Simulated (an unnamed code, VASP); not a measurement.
## One calculation of BaMg2N2, two programs

Contents of INCAR:

```
SYSTEM = BaMg2N2
ALGO = Normal ; EDIFF = 1E-7
EDIFFG = -0.04 ; ENCUT = 840
GGA = PE ; GGA_COMPAT = .False.
IBRION = 2 ; ISIF = 3
ISMEAR = 0 ; LASPH = .True.
LCHARG = .False. ; LREAL = .False.
LWAVE = .False. ; NELM = 120
NELMIN = 4 ; NSW = 90
PREC = Accurate ; SIGMA = 0.1
```

The input KPOINTS:

```
k-points
0
Gamma
  6 6 2
  0 0 0
```

The input POSCAR:

```
BaMg2N2
1.0
    4.0785328800      0.0000000000      0.0000000000
   -2.0392664400      3.5321130900      0.0000000000
    0.0000000000      0.0000000000      7.6047730500
Ba Mg N
1 2 2
Direct
    0.0000000000      0.0000000000      0.0000000000
    0.3333333300      0.6666666700      0.5000000000
    0.6666666700      0.3333333300      0.5000000000
    0.0000000000      0.0000000000      0.2816899800
    0.0000000000      0.0000000000      0.7183100200
```

Input for the unnamed code:

```yaml
crystal:
  lattice:
    - [4.07853288, 0.0, 0.0]
    - [-2.03926644, 3.53211309, 0.0]
    - [0.0, 0.0, 7.60477305]
  atoms:
    - { symbol: Ba, position: [0.0, 0.0, 0.0] }
    - { symbol: Mg, position: [0.33333333, 0.66666667, 0.5] }
    - { symbol: Mg, position: [0.66666667, 0.33333333, 0.5] }
    - { symbol: "N", position: [0.0, 0.0, 0.28168998] }
    - { symbol: "N", position: [0.0, 0.0, 0.71831002] }
basis:
  ecutwfc: 420
kpoints:
  mp_grid: { grid: [6, 6, 2] }
hamiltonian:
  xc: pbe
scf:
  occupations: { method: gaussian, width: 0.1 }
  lower_state_search: "off"
output:
  forces: true
  stress: true
  eigenvalues: true
relax:
  adjacent_minimum: "off"
  f_tol: 0.04
  max_steps: 70
  cell: { stress_tol: 0.4 }
```

Alike in both runs: task relaxation of cell and atoms; functional PBE; k mesh 6 × 6 × 2; occupations gaussian, width 0.1 eV; no spin polarisation.

|  | VASP | unnamed code |
| --- | --- | --- |
| version | VASP 6.6.1 | unnamed code |
| potentials or method | VASP PAW PBE potentials, release 64 (Ba_sv, Mg_sv, N) | scalar-relativistic, plane waves, PAW |
| plane-wave cutoff (eV) | 840 | 420 |
| valence electrons in the cell | 40 | 40 |

|  | VASP | unnamed code | unnamed code less VASP |
| --- | --- | --- | --- |
| gap on the k mesh at the Fermi level, each at its own relaxed structure (eV) | none | none | - |
| relaxed volume (Å³/atom) | 31.33 | 31.77 | +0.440 |
| relaxed length of the cell vector where the two differ most in proportion (Å) | 5.312 | 5.366 | +0.0542 |

A gap of «none» marks a metal or a gap that the smearing closes.

The k mesh is coarse, so the values compare programs but aren't converged. Neither program's run includes spin-orbit coupling. Noted on VASP's run: the volume moved by over 15 %.

Time and hardware:

|  | unnamed code | VASP |
| --- | --- | --- |
| wall time | 59 s | not given |
| run on | 1 thread | 1 core |
| processor | Arm Neoverse V2 | Intel Xeon 6975P-C (Granite Rapids) |
| launch command | `dft run input.yaml --threads 1 --pin off --max-ram 2048MiB --backend cpu --events-out ev --progress --plain --runs-dir out` | `mpirun -np 1 vasp_std > vasp.out` |

Each time is that of a single run on a shared host, so it is rough. The unnamed code's time covers its whole relaxation, of 24 steps. The unnamed code was a development build.
